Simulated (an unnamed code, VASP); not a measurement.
LiH: VASP beside the unnamed code

```xyz
2
Lattice="0.0000 2.1424 2.1424 2.1424 0.0000 2.1424 2.1424 2.1424 0.0000" Properties=species:S:1:pos:R:3 pbc="T T T"
Li    3.2136    3.2136    3.2136
H     2.1424    2.1424    2.1424
```

Alike in both runs: functional PBE; k mesh 10 × 10 × 10; occupations gaussian, width 0.02 eV; no spin polarisation.

The unnamed code relaxed the structure, and its values are those at the end. VASP's run is a single point on that final structure, the one shown.

```csv
,VASP,unnamed code
version,VASP 6.6.1,unnamed code
potentials or method,"VASP PAW PBE potentials, release 64 (Li_sv, H)","scalar-relativistic, plane waves, PAW"
plane-wave cutoff (eV),520,420
valence electrons in the cell,4,4
```

```tsv
	VASP	unnamed code	unnamed code less VASP
gap on the k mesh at the Fermi level (eV)	4.25	4.24	-0.006
least direct gap on the mesh (eV)	5.28	5.28	-0.004
```

Noted on VASP's run: the cutoff is under 1.25 times that of the potentials, so the pressure is a little rough.

Cost of the runs:

|  | VASP | unnamed code |
| --- | --- | --- |
| wall time | not given | 5.6 s |
| run on | 1 core | 1 thread |
| processor | Intel Xeon Platinum 8375C (Ice Lake) | Intel Xeon at 2.5 GHz (Skylake/Cascade Lake) |
| launch command | `mpirun -np 1 vasp_std > vasp.out` | `dft run input.yaml --threads 1 --pin off --max-ram 2560MiB --backend cpu --events-out ev --progress --plain --runs-dir out` |

Each time is that of a single run on a shared host, so it is rough. The unnamed code's time covers its whole relaxation, of 2 steps. The unnamed code was a development build.
